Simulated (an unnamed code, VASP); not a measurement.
**Hf2SiO6: VASP beside the unnamed code**

```xyz
9
Lattice="2.4300 -4.2088 0.0000 2.4300 4.2088 0.0000 0.0000 0.0000 5.3217" Properties=species:S:1:pos:R:3 pbc="T T T"
Hf    1.2150   -2.1044    4.4347
Hf    1.2150    2.1044    0.8869
Si    2.4300    0.0000    2.6608
O     2.4300    2.4529    0.0000
O     1.5207   -0.8780    3.5478
O     3.3392   -0.8780    1.7739
O     2.4300   -2.4529    0.0000
O     3.3392    0.8780    3.5478
O     1.5207    0.8780    1.7739
```

Alike in both runs: task relaxation of cell and atoms; functional PBE; k mesh 6 × 6 × 4; occupations gaussian, width 0.1 eV; no spin polarisation.

|  | VASP | unnamed code |
| --- | --- | --- |
| version | VASP 6.6.1 | unnamed code |
| potentials or method | VASP PAW PBE potentials, release 64 (Hf_pv, Si, O) | scalar-relativistic, plane waves, PAW |
| plane-wave cutoff (eV) | 800 | 420 |
| valence electrons in the cell | 60 | 92 |

|  | VASP | unnamed code | unnamed code less VASP |
| --- | --- | --- | --- |
| gap on the k mesh at the Fermi level, each at its own relaxed structure (eV) | 4.63 | 4.61 | -0.016 |
| relaxed volume (Å³/atom) | 20.84 | 20.92 | +0.073 |
| relaxed length of the cell vector where the two differ most in proportion (Å) | 6.395 | 6.424 | +0.0297 |

VASP's potentials hold 60 valence electrons a cell and the unnamed code's 92, so a difference there can come from the potentials and not from the codes.

Neither program's run includes spin-orbit coupling. Noted on VASP's run: the volume moved by over 15 %.

Run times:

|  | VASP | unnamed code |
| --- | --- | --- |
| wall time | not given | 17 min |
| run on | 8 cores (one MPI rank each) | 1 thread |
| processor | Intel Xeon Platinum 8488C (Sapphire Rapids) | Arm Neoverse N1 |
| launch command | `mpirun -np 8 vasp_std > vasp.out` | `dft run input.yaml --threads 1 --pin off --max-ram 2560MiB --backend cpu --events-out ev --progress --plain --runs-dir out` |

Each time is that of a single run on a shared host, so it is rough. The unnamed code's time covers its whole relaxation, of 15 steps. The unnamed code was a development build.
